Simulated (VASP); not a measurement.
The system is Co2PdO4, a slab with vacuum.

```
O Co Pd
1.0
     2.84500    0.00000    0.00000
    -1.42250    2.46384    0.00000
     0.00000    0.00000   22.90952
O Co Pd
4 2 1
Direct
  0.00000 0.00000 0.32737
  0.66667 0.33333 0.41247
  0.66667 0.33333 0.58753
  0.33333 0.66667 0.67263
  0.33333 0.66667 0.36992
  0.00000 0.00000 0.63008
  0.66667 0.33333 0.50000
```

Base run:

```yaml
Program: VASP 6.6.1
Functional: PBE
Potentials_or_basis: VASP PAW PBE potentials, release 64 (O, Co, Pd)
Cutoff: 520 eV
k_mesh: 11 × 11 × 1
Occupations: fermi-dirac, width 0.05 eV
Spin: no spin polarisation
```

Its results: largest force 1.409 eV/Å.

Q: The run is repeated on the same cell with these changes: spin from no spin polarisation to collinear spin, ferromagnetic start; further incar settings from ALGO = Normal; EDIFF = 1e-06; NBANDS = 35 to ALGO = Normal; EDIFF = 1e-06; NBANDS = 39. What comes out?

A: Net moment 0.98 μB per cell; site moments O +0.06, +0.02 (each value once); Co +0.38; Pd +0.02 μB; largest force 1.380 eV/Å.

Time and hardware: of two timed runs behind this (PBE single point; inputs of 7 atoms), the shorter took 1.7 min of wall time and the longer 12 min, on one MPI rank of Intel Xeon 6975P-C (Granite Rapids) or Intel Xeon Platinum 8259CL (Skylake/Cascade Lake). The hosts were shared with other jobs.
